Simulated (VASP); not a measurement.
Wanted: the native input for a VASP 6.6.1 run.

- Task: single point
- Functional: r2SCAN
- Potentials or basis: VASP PAW PBE potentials, release 64 (In_d, Sb)
- Cutoff: 550 eV
- k mesh: 10 × 10 × 10
- Occupations: gaussian, width 0.1 eV
- Spin: no spin polarisation
- Dipole correction: no
- Further INCAR settings: ALGO = Normal; EDIFF = 1e-06; NBANDS = 16

InSb:

```
In Sb
1.0
    -0.02623    3.28497    3.31120
     3.28497   -0.02623    3.31120
     3.25875    3.25875    0.00000
In Sb
1 1
Cartesian
  0.0000 0.0000 -0.0083
  1.6294 1.6294 1.6639
```

This cell differs from its parent crystal: strained cell.

The input as run:

POSCAR

```
InSb
1.0
   -0.0262273247      3.2849724130      3.3111997376
    3.2849724130     -0.0262273247      3.3111997376
    3.2587450883      3.2587450883      0.0000000000
In Sb
1 1
Direct
   -0.0012502684     -0.0012502684      0.0012502684
    0.2512502684      0.2512502684      0.2487497316
```

INCAR.step1

```
SYSTEM = InSb
PREC = Accurate ; ENCUT = 550
ISMEAR = 0 ; SIGMA = 0.1
LREAL = .False. ; LASPH = .True.
NELM = 120 ; NBANDS = 16
GGA = PE ; ALGO = Normal
EDIFF = 1E-5 ; LWAVE = .True.
LCHARG = .False. ; GGA_COMPAT = .False.
```

INCAR.step2

```
SYSTEM = InSb
PREC = Accurate ; ENCUT = 550
EDIFF = 1E-6 ; ISMEAR = 0
SIGMA = 0.1 ; LREAL = .False.
LASPH = .True. ; NELM = 120
ALGO = Normal ; ISIF = 2
LWAVE = .False. ; LCHARG = .False.
METAGGA = R2SCAN ; LMIXTAU = .True.
NBANDS = 16 ; ISTART = 1
GGA_COMPAT = .False.
```

KPOINTS

```
regular mesh
0
Gamma
  10 10 10
  0 0 0
```

Potentials or basis: VASP PAW PBE potentials, release 64 (In_d, Sb).

Run with:

```console
$ cat potpaw_PBE.64/In_d/POTCAR potpaw_PBE.64/Sb/POTCAR > POTCAR
$ cp INCAR.step1 INCAR
$ mpirun -np 1 vasp_std > vasp.out
$ cp INCAR.step2 INCAR
$ mpirun -np 1 vasp_std > vasp.out
```

Results of the run:

```
Pressure               : -0.6 GPa
Band gap on the k mesh : 0.08 eV
```

Caveat: the cell differs from its parent crystal (strained cell); semilocal functionals underestimate gaps, and a narrow one can read as zero; the PAW data sets were made with another functional, which shifts forces and pressure a little; spin-orbit coupling is left out, which moves the levels of the heavy elements.

Run time: 18 min on 1 thread of Oxide Virtual Turin-like Processor, with other jobs on the host, peak memory 0.35 GiB.
